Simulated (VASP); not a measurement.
Here is a VASP 6.6.1 calculation.

File INCAR:

```
SYSTEM = HfS2
  PREC = Accurate
  ENCUT = 400
  EDIFF = 1E-6
  ISMEAR = 0
  SIGMA = 0.04
  LREAL = .FALSE.
  LASPH = .TRUE.
  NELM = 120
  ALGO = Normal
  ISIF = 2
  LWAVE = .FALSE.
  LCHARG = .FALSE.
  LDIPOL = .TRUE.
  IDIPOL = 3
  DIPOL = 0.5 0.5 0.724
  GGA = PE
  IVDW = 13
  NBANDS = 18
  GGA_COMPAT = .FALSE.
  NELMDL = -8
```

File KPOINTS:

```
regular mesh
0
G
  12 12 1
  0 0 0
```

Contents of POSCAR:

```
HfS2
1.0
    3.6250886865      0.0000000000      0.0000000000
   -1.8125443433      3.1394188934      0.0000000000
    0.0000000000      0.0000000000     31.2347059349
S Hf
2 1
Direct
    0.6666666667      0.3333333333      0.6773672472
    0.0000000000      1.0000000000      0.7710177159
    0.3333333333      0.6666666667      0.7250181363
```

Potentials or basis: VASP PAW PBE potentials, release 64 (S, Hf_pv).

The run is started by

```sh
$ cat potpaw_PBE.64/S/POTCAR potpaw_PBE.64/Hf_pv/POTCAR > POTCAR
$ mpirun -np 1 vasp_std > vasp.out
```

Question: What does it give for the largest force?

Answer: 0.452 eV/Å.

Question: What does it give for the dispersion energy per atom?

Answer: -0.195 eV.

Question: What does it give for the band gap on the k mesh?

Answer: 1.21 eV (least direct gap 2.07 eV).

Forces on the atoms (eV/Å):
```
S    0.000  0.000  0.430
S    0.000  0.000  0.022
Hf   0.000  0.000 -0.452
```

Caveat: spin-orbit coupling is left out, which moves the levels of the heavy elements.

Timing: the PBE+D4 single point behind this (3 atoms in its input) took 1.7 min of wall time on one MPI rank of Intel Xeon 8481C. The host was shared, so the time is rough.
